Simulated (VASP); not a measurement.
The system is I2, in a box.

```xyz
2
Lattice="12.9797 0.0000 0.0000 0.0000 13.4797 0.0000 0.0000 0.0000 13.9797" Properties=species:S:1:pos:R:3 pbc="T T T"
I     7.8039    7.2846    7.1292
I     5.2959    6.3632    6.8506
```

Base run:

```yaml
Program: VASP 6.6.1
Functional: HSE06
Dispersion: D3(BJ)
Potentials_or_basis: VASP PAW PBE potentials, release 64 (I)
Cutoff: 400 eV
k_mesh: 1 × 1 × 1
Occupations: gaussian, width 0.005 eV
Spin: no spin polarisation
```

Its results: gap between the frontier levels 2.92 eV; largest force 0.425 eV/Å.

Task: The run is repeated on the same cell with these changes: functional from HSE06 to r2SCAN; dispersion from D3(BJ) to none; cutoff from 400 eV to 440 eV. What comes out?

Result: Gap between the frontier levels 2.10 eV; largest force 0.201 eV/Å.

Several settings changed at once.

Caveats: the PAW data sets were made with another functional, which shifts forces and pressure a little; spin-orbit coupling is left out, which moves the levels of the heavy elements.

Wall-clock times with 2 atoms in the input: HSE06+D3(BJ) single point, 13 min on one MPI rank of Intel Xeon (Emerald Rapids); r2SCAN single point, 13 min on one MPI rank of Intel Xeon 8481C. Each time covers all that its run computed. The hosts were shared with other jobs, which can slow a run.
